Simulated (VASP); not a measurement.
A run of VASP 6.6.1 is set up as follows.

INCAR

```
PREC     = Accurate       # precision mode
ENCUT    = 520            # plane-wave cutoff, eV
EDIFF    = 1E-6           # SCF threshold, eV
ISMEAR   = -1             # smearing method
SIGMA    = 0.01           # smearing width, eV
LREAL    = Auto         
LASPH    = T              # aspherical terms in the spheres
NELM     = 120            # most SCF steps
ALGO     = Normal         # electronic algorithm
ISIF     = 2              # what is computed and relaxed
LWAVE    = F              # write WAVECAR
LCHARG   = F              # write CHGCAR
GGA      = PE             # functional
NELECT   = 138.0        
NBANDS   = 88             # bands
GGA_COMPAT= F
```

File KPOINTS:

```
Automatic mesh
0
Gamma
  1 1 1
  0.25 0.25 0.25
```

Contents of POSCAR:

```
Al14InN16
1.0
    6.2595139100      0.0000000600      0.0000000000
   -3.1297570100      5.4208980300      0.0000000000
    0.0000000000      0.0000000000     10.0348065900
In N Al
1 16 14
Direct
    0.2932867962      0.2069786180      0.3007207935
    0.3571452307      0.1427186002      0.4917561645
    0.1405771992      0.3595374753      0.1751513578
    0.3300305998      0.1699947085      0.9394359438
    0.1672189338      0.3333307470      0.7132812113
    0.3512282253      0.6673661742      0.4279866245
    0.1535290753      0.8402353200      0.1901690863
    0.3324342836      0.6799310667      0.9415305532
    0.1640067689      0.8143432999      0.6926566982
    0.8323462539      0.1487176010      0.4279553334
    0.6596619917      0.3464158429      0.1902479119
    0.8205474499      0.1678961577      0.9415071347
    0.6854576450      0.3358454538      0.6926683576
    0.8415630314      0.6585052753      0.4407676382
    0.6622381325      0.8379659487      0.1845548276
    0.8289135058      0.6708628220      0.9399501540
    0.6711278889      0.8291539400      0.6898806607
    0.3314154385      0.1683477489      0.6930157485
    0.1644540075      0.3357976815      0.9872949629
    0.3261265023      0.6841698479      0.2473603231
    0.1761848923      0.7980417572      0.5025272739
    0.3345064689      0.6594649005      0.7514768653
    0.1678059281      0.8483752995      1.0014003668
    0.8161134982      0.1742080271      0.2473447772
    0.7018682452      0.3238861805      0.5025561733
    0.8409434692      0.1659254508      0.7514176713
    0.6517522515      0.3322600704      1.0013935904
    0.8285721799      0.6714291489      0.2498452738
    0.6713990568      0.8287696863      0.4937966622
    0.8362173424      0.6637569882      0.7509644488
    0.6632124984      0.8371933829      0.9988405766
```

Potentials or basis: VASP PAW PBE potentials, release 64 (In_d, N, Al).

Command:

```sh
$ cat potpaw_PBE.64/In_d/POTCAR potpaw_PBE.64/N/POTCAR potpaw_PBE.64/Al/POTCAR > POTCAR
$ mpirun -np 1 vasp_std > vasp.out
```

**Question.** What does it give for the largest force?

**Answer.** 0.678 eV/Å.

Forces in eV/Å, atoms in the order of the input:
```
In   0.428 -0.257 -0.459
N    0.112 -0.063 -0.080
N   -0.278  0.168  0.131
N    0.189 -0.104  0.150
N   -0.293  0.151  0.154
N    0.098 -0.037  0.145
N   -0.033  0.021 -0.022
N    0.179 -0.106 -0.016
N   -0.175  0.163 -0.022
N    0.088 -0.053  0.147
N   -0.030  0.026 -0.040
N    0.163 -0.105 -0.017
N   -0.221  0.082 -0.021
N    0.064 -0.040 -0.228
N   -0.078  0.046  0.112
N    0.176 -0.083  0.039
N   -0.194  0.116 -0.117
Al   0.078 -0.034 -0.150
Al  -0.134  0.086 -0.068
Al   0.109 -0.147  0.075
Al  -0.077  0.174  0.031
Al   0.097 -0.071 -0.006
Al  -0.119  0.068 -0.018
Al   0.180 -0.038  0.082
Al  -0.190 -0.026  0.030
Al   0.115 -0.054 -0.008
Al  -0.125  0.061 -0.015
Al   0.068 -0.033  0.097
Al  -0.172  0.090  0.046
Al   0.101 -0.064  0.049
Al  -0.129  0.064 -0.003
```

Caveat: the k points lie up to 0.58 Å⁻¹ apart; the cell carries a net charge on a neutralising background, which shifts energy and pressure.

Run time: the PBE single point behind this (31 atoms in its input) took 7 min of wall time on one MPI rank of Intel Xeon (Emerald Rapids). The host was shared with other jobs, which can slow a run.
